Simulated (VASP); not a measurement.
# MnF2 (P4_2/mnm) in VASP: single point with PBEsol

Aim: the single point of MnF2 with PBEsol.

Everything below comes from runs of VASP 6.6.1. Logs are shortened: lines on timing, memory, paths and dates and some standing lists are left out, and cuts for length are marked.

### Step 1. The cell of the first run

It takes space group P4_2/mnm (No. 136, tetragonal). Conventional cell: a = 4.874 Å, b = 4.874 Å, c = 3.311 Å, α = 90.00°, β = 90.00°, γ = 90.00°. Within 2.8 Å of Mn (site symmetry mmm) lie 6 F at 2.10 to 2.13 Å. F (site symmetry m2m) has 3 Mn at 2.10 to 2.13 Å and 1 F at 2.68 Å within 2.8 Å.

### Step 2. Single point, PBEsol, collinear spin, antiferromagnetic start

The input, INCAR:

```
SYSTEM = MnF2
PREC = Accurate
ENCUT = 520
EDIFF = 1E-6
ISMEAR = 0
SIGMA = 0.1
LREAL = .FALSE.
LASPH = .TRUE.
NELM = 150
ALGO = Normal
ISIF = 2
LWAVE = .FALSE.
LCHARG = .FALSE.
ISPIN = 2
MAGMOM = 5 -5 0 0 0 0
LORBIT = 11
LMAXMIX = 4
GGA = PS
NBANDS = 40
```

The input, KPOINTS:

```
regular mesh
0
G
  4 4 6
  0 0 0
```

The input, POSCAR:

```
MnF2
1.0
    4.8738000000      0.0000000000      0.0000000000
    0.0000000000      4.8738000000      0.0000000000
    0.0000000000      0.0000000000      3.3107000000
Mn F
2 4
Direct
    0.0000000000      0.0000000000      0.0000000000
    0.5000000000      0.5000000000      0.5000000000
    0.3053000000      0.3053000000      0.0000000000
    0.1947000000      0.8053000000      0.5000000000
    0.6947000000      0.6947000000      0.0000000000
    0.8053000000      0.1947000000      0.5000000000
```

Potentials or basis: VASP PAW PBE potentials, release 64 (Mn_pv, F).

Started as:

```sh
cat potpaw_PBE.64/Mn_pv/POTCAR potpaw_PBE.64/F/POTCAR > POTCAR
mpirun -np 1 vasp_std > vasp.out
```

OUTCAR:

```text
SYSTEM = MnF2
   PREC = Accurate
   ENCUT = 520
   EDIFF = 1E-6
   ISMEAR = 0
   LREAL = .FALSE.
   LASPH = .TRUE.
   NELM = 150
   ISIF = 2
   ISPIN = 2
   LORBIT = 11
   GGA = PS

 ion  position               nearest neighbor table
   1  0.000  0.000  0.000-   3 2.10   5 2.10   4 2.13   6 2.13   4 2.13   6 2.13
   2  0.500  0.500  0.500-   4 2.10   6 2.10   5 2.13   3 2.13   3 2.13   5 2.13
   3  0.305  0.305  0.000-   1 2.10   2 2.13   2 2.13
   4  0.195  0.805  0.500-   2 2.10   1 2.13   1 2.13
   5  0.695  0.695  0.000-   1 2.10   2 2.13   2 2.13
   6  0.805  0.195  0.500-   2 2.10   1 2.13   1 2.13

  LATTYP: Found a simple tetragonal cell.
 ALAT       =     4.8738000000
 C/A-ratio  =     0.6792851574

  Lattice vectors:

 A1 = (   4.8738000000,   0.0000000000,   0.0000000000)
 A2 = (   0.0000000000,   4.8738000000,   0.0000000000)
 A3 = (   0.0000000000,   0.0000000000,   3.3107000000)

Analysis of symmetry for initial positions (statically):
=====================================================================
 Subroutine PRICEL returns:
 Original cell was already a primitive cell.

 Routine SETGRP: Setting up the symmetry group for a
 simple tetragonal supercell.

 Subroutine GETGRP returns: Found 16 space group operations
 (whereof  8 operations were pure point group operations)
 out of a pool of 16 trial point group operations.

The static configuration has the point symmetry D_2h.
 The point group associated with its full space group is D_4h.

Analysis of symmetry for dynamics (positions and initial velocities):
=====================================================================
 Subroutine PRICEL returns:
 Original cell was already a primitive cell.

 Routine SETGRP: Setting up the symmetry group for a
 simple tetragonal supercell.

 Subroutine GETGRP returns: Found 16 space group operations
 (whereof  8 operations were pure point group operations)
 out of a pool of 16 trial point group operations.

The dynamic configuration has the point symmetry D_2h.
 The point group associated with its full space group is D_4h.

Analysis of structural, dynamic, and magnetic symmetry:
=====================================================================
 Subroutine PRICEL returns:
 Original cell was already a primitive cell.

 Routine SETGRP: Setting up the symmetry group for a
 simple tetragonal supercell.

 Subroutine GETGRP returns: Found 16 space group operations
 (whereof  8 operations were pure point group operations)
 out of a pool of 16 trial point group operations.

The overall configuration has the point symmetry D_2h.
 The point group associated with its full space group is D_4h.

 Subroutine INISYM returns: Found 16 space group operations
 (whereof  8 operations are pure point group operations),
 and found     1 'primitive' translations

----------------------------------------------------------------------------------------

                                     Primitive cell

  volume of cell :      78.6421

  direct lattice vectors                    reciprocal lattice vectors
     4.873800000  0.000000000  0.000000000     0.205178711  0.000000000  0.000000000
     0.000000000  4.873800000  0.000000000     0.000000000  0.205178711  0.000000000
     0.000000000  0.000000000  3.310700000     0.000000000  0.000000000  0.302050926

  length of vectors
     4.873800000  4.873800000  3.310700000     0.205178711  0.205178711  0.302050926

  position of ions in fractional coordinates (direct lattice)
     0.000000000  0.000000000  0.000000000
     0.500000000  0.500000000  0.500000000
     0.305300000  0.305300000  0.000000000
     0.194700000  0.805300000  0.500000000
     0.694700000  0.694700000  0.000000000
     0.805300000  0.194700000  0.500000000

  ion indices of the primitive-cell ions
   primitive index   ion index
                 1           1
                 2           2
                 3           3
                 4           4
                 5           5
                 6           6

----------------------------------------------------------------------------------------

 KPOINTS: regular mesh

Automatic generation of k-mesh.
 Grid dimensions read from file:
 generate k-points for:    4    4    6

 Generating k-lattice:

  Cartesian coordinates                     Fractional coordinates (reciprocal lattice)
     0.051294678  0.000000000  0.000000000     0.250000000  0.000000000  0.000000000
     0.000000000  0.051294678  0.000000000     0.000000000  0.250000000  0.000000000
     0.000000000  0.000000000  0.050341821     0.000000000  0.000000000  0.166666667

  Length of vectors
     0.051294678  0.051294678  0.050341821

  Shift w.r.t. Gamma in fractional coordinates (k-lattice)
     0.000000000  0.000000000  0.000000000

 Subroutine IBZKPT returns following result:
 ===========================================

 Found     24 irreducible k-points:

 Following reciprocal coordinates:
            Coordinates               Weight
  0.000000  0.000000  0.000000      1.000000
  0.250000  0.000000  0.000000      4.000000
  0.500000  0.000000  0.000000      2.000000
  0.250000  0.250000  0.000000      4.000000
  0.500000  0.250000  0.000000      4.000000
  0.500000  0.500000  0.000000      1.000000
[... 16 lines left out ...]
  0.500000  0.250000  0.500000      4.000000
  0.500000  0.500000  0.500000      1.000000
   k-points           NKPTS =     24   k-points in BZ     NKDIM =     24   number of bands    NBANDS=     40
   number of dos      NEDOS =    301   number of ions     NIONS =      6
   total plane-waves  NPLWV =  36288
   dimension x,y,z NGX =    36 NGY =   36 NGZ =   28
   dimension x,y,z NGXF=    72 NGYF=   72 NGZF=   56
   ions per type =               2   4
   NGX,Y,Z   is equivalent  to a cutoff of  12.28, 12.28, 14.06 a.u.
   NGXF,Y,Z  is equivalent  to a cutoff of  24.56, 24.56, 28.12 a.u.
 SYSTEM =  MnF2
   PREC   = accura    normal or accurate (medium, high low for compatibility)
   ISTART =      0    job   : 0-new  1-cont  2-samecut
   ICHARG =      2    charge: 1-file 2-atom 10-const
   ISPIN  =      2    spin polarized calculation?
   LNONCOLLINEAR =      F non collinear calculations
   LSORBIT =      F    spin-orbit coupling
   LASPH  =      T    aspherical Exc in radial PAW
   ENCUT  =  520.0 eV  38.22 Ry    6.18 a.u.   9.06  9.06  6.16*2*pi/ulx,y,z
   NELM   =    150;   NELMIN=  2; NELMDL= -5     # of ELM steps
   EDIFF  = 0.1E-05   stopping-criterion for ELM
   LREAL  =      F    real-space projection
   EDIFFG = 0.1E-04   stopping-criterion for IOM
   NSW    =      0    number of steps for IOM
   IBRION =     -1    ionic relax: 0-MD 1-quasi-New 2-CG
   NFREE  =      0    steps in history (QN), initial steepest desc. (CG)
   ISIF   =      2    stress and relaxation
   ISYM   =      2    0-nonsym 1-usesym 2-fastsym
   POTIM  = 0.5000    time-step for ionic-motion
   TEBEG  =    0.0;   TEEND  =   0.0 temperature during run
   PSTRESS=    0.0 pullay stress
   NELECT =      54.0000    total number of electrons
   NUPDOWN=      -1.0000    fix difference up-down
   EMIN   =  10.00;   EMAX   =-10.00  energy-range for DOS
   EFERMI =   0.00;   METHOD = LEGACY
   ISMEAR =     0;   SIGMA  =   0.10  broadening in eV -4-tet -1-fermi 0-gaus
   EFERMI_NEDOS =   21; number of points for ismear=-14 and -15
   IALGO  =     38    algorithm
   IMIX   =      4    mixing-type and parameters
     AMIX     =   0.40;   BMIX     =  1.00
     AMIX_MAG =   1.60;   BMIX_MAG =  1.00
  volume/ion in A,a.u.               =      13.11        88.45
  Fermi-wavevector in a.u.,A,eV,Ry     =   1.444290  2.729312 28.381385  2.085973
  Thomas-Fermi vector in A             =   2.562601
   LORBIT       =     11    0 simple, 1 ext, 2 COOP (PROOUT), +10 PAW based schemes
   GGA     = PS    functional components
   LHFCALC =     F    Hartree Fock is set to
   AEXX    =    0.0000 exact exchange contribution
   IVDW    =     0    specifies the selected vdW correction
   LEPSILON=     F    determine dielectric tensor
   LRPA    =     F    only Hartree local field effects (RPA)
 spin polarized calculation
 Gauss-broadening in eV      SIGMA  =   0.10
  energy-cutoff  :      520.00
  volume of cell :       78.64
 maximum number of plane-waves:      2144
   NGX = 19   NGY = 19   NGZ = 13

 number of electron      54.0000032 magnetization       0.0000000

 number of electron      54.0000032 magnetization      -0.0000000

 Free energy of the ion-electron system (eV)
  ---------------------------------------------------
  ext. energy  EPLUGINS =         0.00000000
  ---------------------------------------------------
  free energy    TOTEN  =       -40.75372698 eV

  energy without entropy =      -40.75372698  energy(sigma->0) =      -40.75372698

 E-fermi :   3.1495     XC(G=0): -10.0091

 val. band max:        2.6686820360   @ k =   0.5000   0.0000   0.0000
 cond. band min:       4.7037667854   @ k =   0.0000   0.0000   0.0000
 fundamental gap:      2.0350847494
 Fermi energy:         3.1495067906

 spin component 1

 k-point     1 :       0.0000    0.0000    0.0000
  band No.  band energies     occupation
      1     -46.6952      1.00000
      2     -46.6311      1.00000
      3     -46.6170      1.00000
      4     -41.8342      1.00000
      5     -41.7756      1.00000
      6     -41.7620      1.00000
[... 31 lines left out ...]
     38      14.7132      0.00000
     39      15.2046      0.00000

 k-point     2 :       0.2500    0.0000    0.0000
  band No.  band energies     occupation
      1     -46.6952      1.00000
      2     -46.6312      1.00000
      3     -46.6170      1.00000
      4     -41.8343      1.00000
      5     -41.7756      1.00000
      6     -41.7620      1.00000
[... 913 lines left out ...]
     38      13.2399      0.00000
     39      13.4859      0.00000

 k-point    24 :       0.5000    0.5000    0.5000
  band No.  band energies     occupation
      1     -46.6918      1.00000
      2     -46.6386      1.00000
      3     -46.6298      1.00000
      4     -41.8286      1.00000
      5     -41.7926      1.00000
      6     -41.7738      1.00000
[... 31 lines left out ...]
     38      12.3625      0.00000
     39      12.4413      0.00000
 Fermi energy:         3.1495067906

 spin component 2

 k-point     1 :       0.0000    0.0000    0.0000
  band No.  band energies     occupation
      1     -46.6952      1.00000
      2     -46.6311      1.00000
      3     -46.6170      1.00000
      4     -41.8342      1.00000
      5     -41.7756      1.00000
      6     -41.7620      1.00000
[... 31 lines left out ...]
     38      14.7132      0.00000
     39      15.2046      0.00000

 k-point     2 :       0.2500    0.0000    0.0000
  band No.  band energies     occupation
      1     -46.6952      1.00000
      2     -46.6312      1.00000
      3     -46.6170      1.00000
      4     -41.8343      1.00000
      5     -41.7756      1.00000
      6     -41.7620      1.00000
[... 913 lines left out ...]
     38      13.2399      0.00000
     39      13.4859      0.00000

 k-point    24 :       0.5000    0.5000    0.5000
  band No.  band energies     occupation
      1     -46.6918      1.00000
      2     -46.6386      1.00000
      3     -46.6298      1.00000
      4     -41.8286      1.00000
      5     -41.7926      1.00000
      6     -41.7738      1.00000
[... 31 lines left out ...]
     38      12.3625      0.00000
     39      12.4413      0.00000
 [bands above 39 left out]

------------------------ aborting loop because EDIFF is reached ----------------------------------------

  FORCE on cell =-STRESS in cart. coord.  units (eV):
  Direction    XX          YY          ZZ          XY          YZ          ZX
  --------------------------------------------------------------------------------------
  -------------------------------------------------------------------------------------
  Total       -0.7652996     -0.7652996     -1.0456859      0.0000000      0.0000000      0.0000000
  in kB      -15.5914618    -15.5914618    -21.3037773      0.0000000      0.0000000      0.0000000
  external PRESSURE =     -17.4955670 kB  Pullay stress =       0.0000000 kB

 VOLUME and BASIS-vectors are now :
 -----------------------------------------------------------------------------
  energy-cutoff  :      520.00
  volume of cell :       78.64
      direct lattice vectors                 reciprocal lattice vectors
     4.873800000  0.000000000  0.000000000     0.205178711  0.000000000  0.000000000
     0.000000000  4.873800000  0.000000000     0.000000000  0.205178711  0.000000000
     0.000000000  0.000000000  3.310700000     0.000000000  0.000000000  0.302050926

 POSITION                                       TOTAL-FORCE (eV/Angst)
 -----------------------------------------------------------------------------------
      0.00000      0.00000      0.00000         0.000000      0.000000      0.000000
      2.43690      2.43690      1.65535         0.000000      0.000000      0.000000
      1.48797      1.48797      0.00000        -0.044018     -0.044018      0.000000
      0.94893      3.92487      1.65535         0.044018     -0.044018      0.000000
      3.38583      3.38583      0.00000         0.044018      0.044018     -0.000000
      3.92487      0.94893      1.65535        -0.044018      0.044018     -0.000000
 -----------------------------------------------------------------------------------
    total drift:                                0.000000      0.000000      0.000000

  FREE ENERGIE OF THE ION-ELECTRON SYSTEM (eV)
  ---------------------------------------------------
  free  energy   TOTEN  =       -40.7537269773 eV

  energy  without entropy=      -40.7537269773  energy(sigma->0) =      -40.75372698

 total charge

# of ion       s       p       d       tot
------------------------------------------
    1        0.165   6.148   4.957  11.271
    2        0.165   6.148   4.957  11.271
    3        1.733   4.348   0.000   6.080
    4        1.733   4.348   0.000   6.080
    5        1.733   4.348   0.000   6.080
    6        1.733   4.348   0.000   6.080
--------------------------------------------------
tot          7.260  29.688   9.915  46.863

 magnetization (x)

# of ion       s       p       d       tot
------------------------------------------
    1        0.017   0.017   4.493   4.526
    2       -0.017  -0.017  -4.493  -4.526
    3       -0.002  -0.024   0.000  -0.027
    4        0.002   0.024   0.000   0.027
    5       -0.002  -0.024   0.000  -0.027
    6        0.002   0.024   0.000   0.027
--------------------------------------------------
tot          0.000   0.000   0.000   0.000
```

It took 2.8 min on 1 thread of Intel Xeon 8481C, shared host; peak memory 0.27 GiB.

Results:

* Free energy: -40.7537 eV
* Pressure: -1.7 GPa
* Largest force: 0.062 eV/Å
* Band gap on the k mesh: 2.04 eV (least direct gap 2.10 eV)
* Net moment: 0.00 μB per cell
* Site moments: Mn +4.53, -4.53; F -0.03, +0.03 (each value once) μB
* Valence electrons inside the program's atomic spheres: Mn 11.27; F 6.08

Forces in eV/Å, atoms in the order of the input:
```
Mn   0.000  0.000  0.000
Mn   0.000  0.000  0.000
F   -0.044 -0.044  0.000
F    0.044 -0.044  0.000
F    0.044  0.044  0.000
F   -0.044  0.044  0.000
```

Stress tensor (GPa, compression positive):
```
-1.56  0.00  0.00
 0.00 -1.56  0.00
 0.00  0.00 -2.13
```

Levels at points of the mesh, in eV from the valence-band top:
Spin up:
| k point | band 25 | band 26 | band 27 | band 28 | band 29 | band 30 |
| --- | --- | --- | --- | --- | --- | --- |
| (0.00, 0.00, 0.00) | -1.31 | -0.43 | -0.06 | 2.04 | 2.49 | 2.97 |
| (0.50, 0.00, 0.00) | -1.28 | -0.11 | 0.00 | 2.50 | 2.91 | 2.94 |
| (0.50, 0.50, 0.00) | -1.23 | -0.58 | -0.06 | 2.56 | 2.96 | 2.97 |
| (0.00, 0.00, 0.50) | -1.19 | -0.55 | -0.29 | 2.73 | 2.80 | 2.86 |
| (0.50, 0.00, 0.50) | -1.30 | -0.66 | -0.09 | 2.71 | 2.79 | 2.94 |
| (0.50, 0.50, 0.50) | -1.30 | -0.58 | -0.13 | 2.71 | 2.77 | 2.95 |
Spin down:
```tsv
k point	band 23	band 24	band 25	band 26	band 27	band 28	band 29	band 30	band 31	band 32
(0.00, 0.00, 0.00)	-1.71	-1.49	-1.31	-0.43	-0.06	2.04	2.49	2.97	2.99	3.96
(0.50, 0.00, 0.00)	-1.66	-1.44	-1.28	-0.11	0.00	2.50	2.91	2.94	3.76	3.96
(0.50, 0.50, 0.00)	-1.71	-1.48	-1.23	-0.58	-0.06	2.56	2.96	2.97	3.18	3.99
(0.00, 0.00, 0.50)	-1.52	-1.47	-1.19	-0.55	-0.29	2.73	2.80	2.86	3.59	3.73
(0.50, 0.00, 0.50)	-1.58	-1.50	-1.30	-0.66	-0.09	2.71	2.79	2.94	3.59	4.05
(0.50, 0.50, 0.50)	-1.57	-1.50	-1.30	-0.58	-0.13	2.71	2.77	2.95	3.51	3.86
```

Caveat: the PAW data sets were made with another functional, which shifts forces and pressure a little. Expect the measured gap to be larger: semilocal functionals such as PBEsol lack the derivative discontinuity.
